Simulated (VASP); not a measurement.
A run of VASP 6.6.1 is set up as follows.

File INCAR:

```
SYSTEM = CaF2
PREC = Accurate
ENCUT = 600
EDIFF = 1E-6
ISMEAR = 0
SIGMA = 0.05
LREAL = .FALSE.
LASPH = .TRUE.
NELM = 120
ALGO = Normal
ISIF = 2
LWAVE = .FALSE.
LCHARG = .FALSE.
NBANDS = 33
GGA_COMPAT = .FALSE.
```

File KPOINTS:

```
regular mesh
0
G
  8 6 4
  0 0 0
```

File POSCAR:

```
CaF2
1.0
    3.3909897755      0.0000000000      0.0000000000
    0.0000000000      4.0454036265      0.0000000000
    0.0000000000      0.0000000000      5.7751487383
Ca F
2 4
Direct
    0.0000000000      0.1441556537      0.7022026227
    0.0000000000      0.8558443463      0.2022026227
    0.4356446075      0.0610844921      1.0084153484
    0.0000000000      0.6329898255      0.8510091619
    0.0000000000      0.3670101745      0.3510091619
    0.5000000000      0.9085965049      0.4797882154
```

Potentials or basis: VASP PAW LDA potentials, release 64 (Ca_sv, F).

Command:

```bash
$ cat potpaw_LDA.64/Ca_sv/POTCAR potpaw_LDA.64/F/POTCAR > POTCAR
$ mpirun -np 1 vasp_std > vasp.out
```

Predict the pressure.

3.0 GPa.

Estimate the band gap on the k mesh.

6.16 eV (least direct gap 6.50 eV).

Predict the largest force.

2.354 eV/Å.

Forces on the atoms (eV/Å):
```
Ca  -0.108 -0.094 -0.162
Ca  -1.209 -0.651  0.969
F    1.756  0.967 -1.233
F   -0.344 -0.275 -0.210
F   -0.048 -0.035  0.191
F   -0.047  0.087  0.445
```

Caveat: the cell differs from its parent crystal (atom 3 (F) moved +0.300 Å towards its neighbour atom 2 (Ca) at 2.331 Å); the cell stands under pressure; forces of over 1 eV/Å act on the atoms, so gaps and moduli don't describe the material at rest. A k mesh can miss the band edges.

The LDA single point behind this (6 atoms in its input) needed 4.7 min of wall time on one MPI rank of virtual AMD Turin. The host was shared with other jobs, which can slow a run.
